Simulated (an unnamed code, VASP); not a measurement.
# Two plane-wave programs on GaN

Contents of POSCAR:

```
GaN
1.0
   -0.7110425004      1.9553668762      1.9553668762
    1.9553668762     -0.7110425004      1.9553668762
    1.9553668762      1.9553668762     -0.7110425004
Ga N
1 1
Direct
    0.0000000000      0.0000000000      0.0000000000
    0.7500000000      0.7500000000      0.7500000000
```

Contents of INCAR.step1:

```
SYSTEM = GaN
PREC = Accurate ; ENCUT = 520
ISMEAR = 0 ; SIGMA = 0.05
LREAL = .False. ; LASPH = .True.
NELM = 100 ; NBANDS = 16
GGA = PE ; ALGO = Normal
EDIFF = 1E-4 ; LWAVE = .True.
LCHARG = .False.
```

The input INCAR.step2:

```
SYSTEM = GaN
PREC = Accurate ; ENCUT = 520
EDIFF = 1E-7 ; ISMEAR = 0
SIGMA = 0.05 ; LREAL = .False.
LASPH = .True. ; NELM = 100
ALGO = Normal ; ISIF = 2
LWAVE = .False. ; LCHARG = .True.
METAGGA = R2SCAN ; LMIXTAU = .True.
LELF = .True. ; LVHAR = .True.
NBANDS = 16 ; ISTART = 1
```

File KPOINTS:

```
Automatic mesh
0
Gamma
  12 12 12
  0 0 0
```

Input for the unnamed code:

```yaml
crystal:
  lattice:
    - [-0.7110425004, 1.9553668762, 1.9553668762]
    - [1.9553668762, -0.7110425004, 1.9553668762]
    - [1.9553668762, 1.9553668762, -0.7110425004]
  atoms:
    - { symbol: Ga, position: [0.0, 0.0, 0.0] }
    - { symbol: "N", position: [0.75, 0.75, 0.75] }
basis:
  ecutwfc: 500
kpoints:
  mp_grid: { grid: [12, 12, 12] }
hamiltonian:
  xc: r2scan
scf:
  occupations: { method: gaussian, width: 0.05 }
output:
  forces: true
  stress: true
  eigenvalues: true
```

Alike in both runs: task single point; functional r2SCAN; k mesh 12 × 12 × 12; occupations gaussian, width 0.05 eV; no spin polarisation.

|  | VASP | unnamed code |
| --- | --- | --- |
| version | VASP 6.6.1 | unnamed code |
| potentials or method | VASP PAW PBE potentials, release 64 (Ga_d, N), cutoff 520 eV | scalar-relativistic, plane waves, PAW |
| valence electrons in the cell | 18 | 18 |

```csv
,VASP,unnamed code,unnamed code less VASP
gap on the k mesh at the Fermi level (eV),0.09,0.11,+0.027
least direct gap on the mesh (eV),0.43,0.49,+0.061
rms of the force components (eV/Å),17.259,17.396,+0.1371
```

VASP's potentials were made for PBE, not for r2SCAN. Atom by atom the forces differ by 0.137 eV/Å (rms over components). With one functional, cell and mesh, what is left measures potentials, basis and numerics.

How long it took:

|  | unnamed code | VASP |
| --- | --- | --- |
| wall time | 13 s | not given |
| run on | 1 thread | 1 core |
| processor | Intel Xeon Platinum 8259CL (Skylake/Cascade Lake) | Intel Xeon Platinum 8488C (Sapphire Rapids) |
| launch command | `dft run input.yaml --threads 1 --pin off --max-ram 2560MiB --backend cpu --events-out ev --progress --plain --runs-dir out` | `mpirun -np 1 vasp_std > vasp.out` |

Each run was timed once on a shared host, so it is rough. A run may also have computed things that aren't shown. The unnamed code was a development build. These times show the scale of the cost.
